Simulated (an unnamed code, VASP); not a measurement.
**Two plane-wave programs on TiC**

```xyz
4
Lattice="2.2937 2.2937 0.0000 -2.2937 2.2937 0.0000 0.0000 0.0000 4.5875" Properties=species:S:1:pos:R:3 pbc="T T T"
Ti    0.0000    0.0000    0.0000
Ti    0.0000    2.2937    2.2937
C     0.0000    2.2937    0.0000
C     0.0000    0.0000    2.2937
```

Change from the starting cell: equal strain along all axes, cell held, atoms relaxed: +6.0 %.

Alike in both runs: task single point; functional r2SCAN; k mesh 18 × 18 × 12; occupations gaussian, width 0.1 eV; no spin polarisation.

|  | VASP | unnamed code |
| --- | --- | --- |
| version | VASP 6.6.1 | unnamed code |
| potentials or method | VASP PAW PBE potentials, release 64 (Ti_sv, C) | scalar-relativistic, plane waves, PAW |
| plane-wave cutoff (eV) | 520 | 500 |
| valence electrons in the cell | 32 | 32 |

|  | VASP | unnamed code | unnamed code less VASP |
| --- | --- | --- | --- |
| gap on the k mesh at the Fermi level (eV) | none | none | - |
| pressure (GPa) | -31.7 | -32.3 | -0.55 |

VASP's potentials were made for PBE, not for r2SCAN. A gap of «none» marks a metal or a gap that the smearing closes. Both programs put the cell under strong tension, so it lies far from rest at this level.

Noted on VASP's run: the cell as given lies far from equilibrium.

Time and hardware:

- unnamed code: 57 s of wall time on 1 thread of an AMD EPYC 7R43 (Zen 3), started by `dft run input.yaml --threads 1 --pin off --max-ram 2560MiB --backend cpu --events-out ev --progress --plain --runs-dir out`.

Each run was timed once on a host shared with other jobs, which can slow it. A run may also have computed things that aren't shown. The unnamed code was a development build. These times show the scale of the cost.
